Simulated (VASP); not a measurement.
Input of a VASP 6.6.1 run:

INCAR

```
PREC = Accurate
ENCUT = 600
EDIFF = 1E-6
ISMEAR = 0
SIGMA = 0.1
LREAL = F
LASPH = T
NELM = 120
ALGO = Normal
ISIF = 2
LWAVE = F
LCHARG = F
GGA = PE
NBANDS = 15
GGA_COMPAT = F
```

KPOINTS

```
Automatic mesh
0
Gamma
  16 16 16
```

POSCAR

```
TaN
1.0
    0.0000000000      2.2080977216      2.2080977216
    2.2080977216      0.0000000000      2.2080977216
    2.2080977216      2.2080977216      0.0000000000
Ta N
1 1
Direct
    0.0000000000      0.0000000000      0.0000000000
    0.5000000000      0.5000000000      0.5000000000
```

Potentials or basis: VASP PAW PBE potentials, release 64 (Ta_pv, N).

The run is started by

```sh
$ cat potpaw_PBE.64/Ta_pv/POTCAR potpaw_PBE.64/N/POTCAR > POTCAR
$ mpirun -np 1 vasp_std > vasp.out
```

Task: Predict the pressure.

Result: 0.9 GPa.

Task: What does it give for the band gap on the k mesh?

Result: Zero (bands 8 and 9 overlap by 3.93 eV).

Caveat: spin-orbit coupling is left out, which moves the levels of the heavy elements.

Run time: the PBE single point behind this (2 atoms in its input) took 47 s of wall time on one MPI rank of Intel Xeon 8481C. The host was shared, so the time is rough.
